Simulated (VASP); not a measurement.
# ZrSi2O6 (P-3m1) in VASP: relaxation of cell and atoms with PBE

Aim: the relaxation of cell and atoms of ZrSi2O6 with PBE.

Program: VASP 6.6.1. These are calculated values, not measurements. Logs are shortened: lines on timing, memory, paths and dates and some standing lists are left out, and cuts for length are marked.

**1. The cell of the first run**

The structure is trigonal, space group P-3m1 (No. 164). The conventional cell has a = 3.579 Å, b = 3.579 Å, c = 7.444 Å, α = 90.00°, β = 90.00°, γ = 120.00°. Within 2.8 Å of Zr (site symmetry -3m) lie 8 O at 2.12 to 2.22 Å. Within 2.3 Å of Si (site symmetry 3m) lie 8 O at 1.72 to 2.13 Å. O (site symmetry 3m) has 1 Si at 1.80 Å and 3 Zr at 2.22 Å and 3 O at 2.45 Å within 2.5 Å. O (site symmetry 3m) has 4 Si at 1.72 to 2.13 Å and 3 O at 2.29 Å within 2.3 Å. O (site symmetry 3m) has 3 Si at 2.12 Å and 1 Zr at 2.12 Å and 6 O at 2.29 to 2.45 Å within 2.8 Å.

**2. Relaxation of cell and atoms, PBE**

Input file INCAR:

```
SYSTEM = ZrSi2O6
  ALGO = Normal
  EDIFF = 1E-6
  EDIFFG = -0.01
  ENCUT = 600
  GGA = PE
  IBRION = 2
  ISIF = 3
  ISMEAR = 0
  LASPH = .True.
  LCHARG = .False.
  LREAL = .False.
  LWAVE = .False.
  NELM = 80
  NSW = 100
  PREC = Accurate
  SIGMA = 0.02
```

Input file KPOINTS:

```
k-points
0
Gamma
  12 12 4
  0 0 0
```

Input file POSCAR:

```
ZrSi2O6
1.0
    3.5788741020      0.0000000000      0.0000000000
   -1.7894370510      3.0993958893      0.0000000000
    0.0000000000      0.0000000000      7.4442221044
Zr Si O
1 2 6
Direct
    0.0000000000      0.0000000000      0.0000000000
    0.3333333333      0.6666666667      0.6488669982
    0.6666666667      0.3333333333      0.3511330018
    0.3333333333      0.6666666667      0.8912167415
    0.6666666667      0.3333333333      0.5816663034
    0.0000000000      0.0000000000      0.2852976568
    0.0000000000      0.0000000000      0.7147023432
    0.3333333333      0.6666666667      0.4183336966
    0.6666666667      0.3333333333      0.1087832585
```

Potentials or basis: VASP PAW PBE potentials, release 64 (Zr_sv, Si, O).

On the command line:

```bash
$ cat potpaw_PBE.64/Zr_sv/POTCAR potpaw_PBE.64/Si/POTCAR potpaw_PBE.64/O/POTCAR > POTCAR
$ mpirun -np 1 vasp_std > vasp.out
```

OUTCAR:

```text
SYSTEM = ZrSi2O6
   EDIFF = 1E-6
   EDIFFG = -0.01
   ENCUT = 600
   GGA = PE
   IBRION = 2
   ISIF = 3
   ISMEAR = 0
   LASPH = .True.
   LREAL = .False.
   NELM = 80
   NSW = 100
   PREC = Accurate

 ion  position               nearest neighbor table
   1  0.000  0.000  0.000-   6 2.12   7 2.12   4 2.22   9 2.22   9 2.22   4 2.22   9 2.22   4 2.22
                             2 3.33   3 3.33   2 3.33   3 3.33   3 3.33   2 3.33
   2  0.333  0.667  0.649-   8 1.72   4 1.80   7 2.12   7 2.12   7 2.12   5 2.13   5 2.13   5 2.13
                             3 3.03   3 3.03   3 3.03   1 3.33   1 3.33   1 3.33
   3  0.667  0.333  0.351-   5 1.72   9 1.80   6 2.12   6 2.12   6 2.12   8 2.13   8 2.13   8 2.13
                             2 3.03   2 3.03   2 3.03   1 3.33   1 3.33   1 3.33
   4  0.333  0.667  0.891-   2 1.80   1 2.22   1 2.22   1 2.22
   5  0.667  0.333  0.582-   3 1.72   2 2.13   2 2.13   2 2.13
   6  0.000  0.000  0.285-   3 2.12   3 2.12   3 2.12   1 2.12
   7  0.000  0.000  0.715-   2 2.12   2 2.12   2 2.12   1 2.12
   8  0.333  0.667  0.418-   2 1.72   3 2.13   3 2.13   3 2.13
   9  0.667  0.333  0.109-   3 1.80   1 2.22   1 2.22   1 2.22

  LATTYP: Found a hexagonal cell.
 ALAT       =     3.5788741020
 C/A-ratio  =     2.0800458167

  Lattice vectors:

 A1 = (   3.5788741020,   0.0000000000,   0.0000000000)
 A2 = (  -1.7894370510,   3.0993958893,   0.0000000000)
 A3 = (   0.0000000000,   0.0000000000,   7.4442221044)

Analysis of symmetry for initial positions (statically):
=====================================================================
 Subroutine PRICEL returns:
 Original cell was already a primitive cell.

 Routine SETGRP: Setting up the symmetry group for a
 hexagonal supercell.

 Subroutine GETGRP returns: Found 12 space group operations
 (whereof 12 operations were pure point group operations)
 out of a pool of 24 trial point group operations.

The static configuration has the point symmetry D_3d.

Analysis of symmetry for dynamics (positions and initial velocities):
=====================================================================
 Subroutine PRICEL returns:
 Original cell was already a primitive cell.

 Routine SETGRP: Setting up the symmetry group for a
 hexagonal supercell.

 Subroutine GETGRP returns: Found 12 space group operations
 (whereof 12 operations were pure point group operations)
 out of a pool of 24 trial point group operations.

The dynamic configuration has the point symmetry D_3d.

 Subroutine INISYM returns: Found 12 space group operations
 (whereof 12 operations are pure point group operations),
 and found     1 'primitive' translations

----------------------------------------------------------------------------------------

                                     Primitive cell

  volume of cell :      82.5739

  direct lattice vectors                    reciprocal lattice vectors
     3.578874102  0.000000000  0.000000000     0.279417485  0.161321760  0.000000000
    -1.789437051  3.099395889  0.000000000     0.000000000  0.322643520  0.000000000
     0.000000000  0.000000000  7.444222104     0.000000000  0.000000000  0.134332370

  length of vectors
     3.578874102  3.578874102  7.444222104     0.322643520  0.322643520  0.134332370

  position of ions in fractional coordinates (direct lattice)
     0.000000000  0.000000000  0.000000000
     0.333333333  0.666666667  0.648866998
     0.666666667  0.333333333  0.351133002
     0.333333333  0.666666667  0.891216742
     0.666666667  0.333333333  0.581666303
     0.000000000  0.000000000  0.285297657
     0.000000000  0.000000000  0.714702343
     0.333333333  0.666666667  0.418333697
     0.666666667  0.333333333  0.108783258

  ion indices of the primitive-cell ions
   primitive index   ion index
                 1           1
                 2           2
                 3           3
                 4           4
                 5           5
                 6           6
                 7           7
                 8           8
                 9           9

----------------------------------------------------------------------------------------

 KPOINTS: k-points

Automatic generation of k-mesh.
 Grid dimensions read from file:
 generate k-points for:   12   12    4

 Generating k-lattice:

  Cartesian coordinates                     Fractional coordinates (reciprocal lattice)
     0.023284790  0.013443480  0.000000000     0.083333333  0.000000000  0.000000000
     0.000000000  0.026886960  0.000000000     0.000000000  0.083333333  0.000000000
     0.000000000  0.000000000  0.033583093     0.000000000  0.000000000  0.250000000

  Length of vectors
     0.026886960  0.026886960  0.033583093

  Shift w.r.t. Gamma in fractional coordinates (k-lattice)
     0.000000000  0.000000000  0.000000000

 Subroutine IBZKPT returns following result:
 ===========================================

 Found     69 irreducible k-points:

 Following reciprocal coordinates:
            Coordinates               Weight
  0.000000  0.000000  0.000000      1.000000
  0.083333  0.000000  0.000000      6.000000
  0.166667  0.000000  0.000000      6.000000
  0.250000  0.000000  0.000000      6.000000
  0.333333  0.000000  0.000000      6.000000
  0.416667  0.000000  0.000000      6.000000
[... 16 lines left out ...]
  0.166667  0.000000  0.250000      6.000000
  0.000000  0.166667  0.250000      6.000000
 [... further k-points ...]
   k-points           NKPTS =     69   k-points in BZ     NKDIM =     69   number of bands    NBANDS=     33
   number of dos      NEDOS =    301   number of ions     NIONS =      9
   total plane-waves  NPLWV =  54000
   dimension x,y,z NGX =    30 NGY =   30 NGZ =   60
   dimension x,y,z NGXF=    60 NGYF=   60 NGZF=  120
   ions per type =               1   2   6
   NGX,Y,Z   is equivalent  to a cutoff of  13.94, 13.94, 13.40 a.u.
   NGXF,Y,Z  is equivalent  to a cutoff of  27.87, 27.87, 26.80 a.u.
 SYSTEM =  ZrSi2O6
   PREC   = accura    normal or accurate (medium, high low for compatibility)
   ISTART =      0    job   : 0-new  1-cont  2-samecut
   ICHARG =      2    charge: 1-file 2-atom 10-const
   ISPIN  =      1    spin polarized calculation?
   LNONCOLLINEAR =      F non collinear calculations
   LSORBIT =      F    spin-orbit coupling
   LASPH  =      T    aspherical Exc in radial PAW
   ENCUT  =  600.0 eV  44.10 Ry    6.64 a.u.   7.15  7.15 14.87*2*pi/ulx,y,z
   NELM   =     80;   NELMIN=  2; NELMDL= -5     # of ELM steps
   EDIFF  = 0.1E-05   stopping-criterion for ELM
   LREAL  =      F    real-space projection
   EDIFFG = -.1E-01   stopping-criterion for IOM
   NSW    =    100    number of steps for IOM
   IBRION =      2    ionic relax: 0-MD 1-quasi-New 2-CG
   NFREE  =      1    steps in history (QN), initial steepest desc. (CG)
   ISIF   =      3    stress and relaxation
   ISYM   =      2    0-nonsym 1-usesym 2-fastsym
   POTIM  = 0.5000    time-step for ionic-motion
   TEBEG  =    0.0;   TEEND  =   0.0 temperature during run
   PSTRESS=    0.0 pullay stress
   NELECT =      56.0000    total number of electrons
   NUPDOWN=      -1.0000    fix difference up-down
   EMIN   =  10.00;   EMAX   =-10.00  energy-range for DOS
   EFERMI =   0.00;   METHOD = LEGACY
   ISMEAR =     0;   SIGMA  =   0.02  broadening in eV -4-tet -1-fermi 0-gaus
   EFERMI_NEDOS =   21; number of points for ismear=-14 and -15
   IALGO  =     38    algorithm
   IMIX   =      4    mixing-type and parameters
     AMIX     =   0.40;   BMIX     =  1.00
     AMIX_MAG =   1.60;   BMIX_MAG =  1.00
  volume/ion in A,a.u.               =       9.17        61.92
  Fermi-wavevector in a.u.,A,eV,Ry     =   1.438323  2.718037 28.147386  2.068774
  Thomas-Fermi vector in A             =   2.557303
   LORBIT       =      0    0 simple, 1 ext, 2 COOP (PROOUT), +10 PAW based schemes
   GGA     = PE    functional components
   LHFCALC =     F    Hartree Fock is set to
   AEXX    =    0.0000 exact exchange contribution
   IVDW    =     0    specifies the selected vdW correction
   LEPSILON=     F    determine dielectric tensor
   LRPA    =     F    only Hartree local field effects (RPA)
 conjugate gradient relaxation of ions
 non-spin polarized calculation
 Gauss-broadening in eV      SIGMA  =   0.02
  energy-cutoff  :      600.00
  volume of cell :       82.57
 maximum number of plane-waves:      2787
 NGX is ok and might be reduce to    30
   NGX = 15   NGY = 15   NGZ = 29

--------------------------------------- Ionic step        1  -------------------------------------------

 number of electron      55.9999996 magnetization

 Free energy of the ion-electron system (eV)
  ---------------------------------------------------
  ext. energy  EPLUGINS =         0.00000000
  ---------------------------------------------------
  free energy    TOTEN  =       -68.14854411 eV

  energy without entropy =      -68.14854411  energy(sigma->0) =      -68.14854411

------------------------ aborting loop because EDIFF is reached ----------------------------------------

  FORCE on cell =-STRESS in cart. coord.  units (eV):
  Direction    XX          YY          ZZ          XY          YZ          ZX
  --------------------------------------------------------------------------------------
  -------------------------------------------------------------------------------------
  Total        0.0503758      0.0503758      0.4354961     -0.0000000     -0.0000000     -0.0000000
  in kB        0.9774383      0.9774383      8.4499091     -0.0000000     -0.0000000     -0.0000000
  external PRESSURE =       3.4682619 kB  Pullay stress =       0.0000000 kB
[... 286 lines left out ...]
  energy  without entropy=      -68.1491259112  energy(sigma->0) =      -68.14912591

--------------------------------------- Ionic step        8  -------------------------------------------

 number of electron      56.0000000 magnetization

 Free energy of the ion-electron system (eV)
  ---------------------------------------------------
  ext. energy  EPLUGINS =         0.00000000
  ---------------------------------------------------
  free energy    TOTEN  =       -68.14916651 eV

  energy without entropy =      -68.14916651  energy(sigma->0) =      -68.14916651

 E-fermi :   8.3882     XC(G=0): -11.9741

 val. band max:        8.2646763137   @ k =   0.5000   0.0000   0.0000
 cond. band min:       9.9478885223   @ k =   0.5000   0.0000   0.0000
 fundamental gap:      1.6832122086
 Fermi energy:         8.3881970554

 k-point     1 :       0.0000    0.0000    0.0000
  band No.  band energies     occupation
      1     -41.1129      2.00000
      2     -19.3054      2.00000
      3     -19.0821      2.00000
      4     -19.0821      2.00000
      5     -12.9209      2.00000
      6     -11.5539      2.00000
[... 853 lines left out ...]
     32      13.3327      0.00000
     33      13.8906      0.00000

 [... further k-points ...]
[... 5 lines left out ...]
  --------------------------------------------------------------------------------------
  -------------------------------------------------------------------------------------
  Total        0.0107817      0.0107817      0.0252355     -0.0000000      0.0000000      0.0000000
  in kB        0.2091125      0.2091125      0.4894475     -0.0000000      0.0000000      0.0000000
  external PRESSURE =       0.3025575 kB  Pullay stress =       0.0000000 kB
[... 24 lines left out ...]
  FREE ENERGIE OF THE ION-ELECTRON SYSTEM (eV)
  ---------------------------------------------------
  free  energy   TOTEN  =       -68.1491665058 eV

  energy  without entropy=      -68.1491665058  energy(sigma->0) =      -68.14916651

 reached required accuracy - stopping structural energy minimisation
```

Wall time 13 min (1 thread of AMD EPYC 7R13 (Zen 3), shared host); peak memory 0.33 GiB.

Results:

| Quantity | Value |
| --- | --- |
| Free energy | -68.1492 eV |
| Relaxed volume | 9.18 Å³/atom |
| Relaxed cell | a = 3.574 Å, b = 3.574 Å, c = 7.469 Å, α = 90.00°, β = 90.00°, γ = 120.00° |
| Space group after relaxing (to 0.1 Å) | P-3m1 (No. 164) |
| Energy gained by relaxing | 0.1 meV/atom |
| Ionic steps | 8 |
| Pressure after relaxing | 0.0 GPa |
| Largest force after relaxing | 0.008 eV/Å |
| Band gap on the k mesh | 1.68 eV |

Forces in eV/Å, atoms in the order of the input:
```
Zr   0.000  0.000  0.000
Si   0.000  0.000 -0.004
Si   0.000  0.000  0.004
O    0.000  0.000 -0.008
O    0.000  0.000 -0.007
O    0.000  0.000 -0.005
O    0.000  0.000  0.005
O    0.000  0.000  0.007
O    0.000  0.000  0.008
```

The path:
```
step  energy change (eV)  largest force (eV/Å)  pressure (GPa)  volume (Å³)
   1              0.0000                0.0476            0.35        82.57
   2              0.0001                0.0751           -0.61        82.81
   3             -0.0003                0.0189           -0.10        82.68
   4             -0.0004                0.0153           -0.05        82.65
   5             -0.0005                0.0316           -0.02        82.64
   6             -0.0005                0.0201            0.02        82.61
   7             -0.0006                0.0170            0.08        82.58
   8             -0.0006                0.0079            0.03        82.61
```

Final structure:
```
Zr Si O
1.0
     3.57375    0.00000    0.00000
    -1.78687    3.09495    0.00000
     0.00000    0.00000    7.46859
Zr Si O
1 2 6
Direct
  0.00000 0.00000 0.00000
  0.33333 0.66667 0.64893
  0.66667 0.33333 0.35107
  0.33333 0.66667 0.89136
  0.66667 0.33333 0.58155
  0.00000 0.00000 0.28500
  0.00000 0.00000 0.71500
  0.33333 0.66667 0.41845
  0.66667 0.33333 0.10864
```
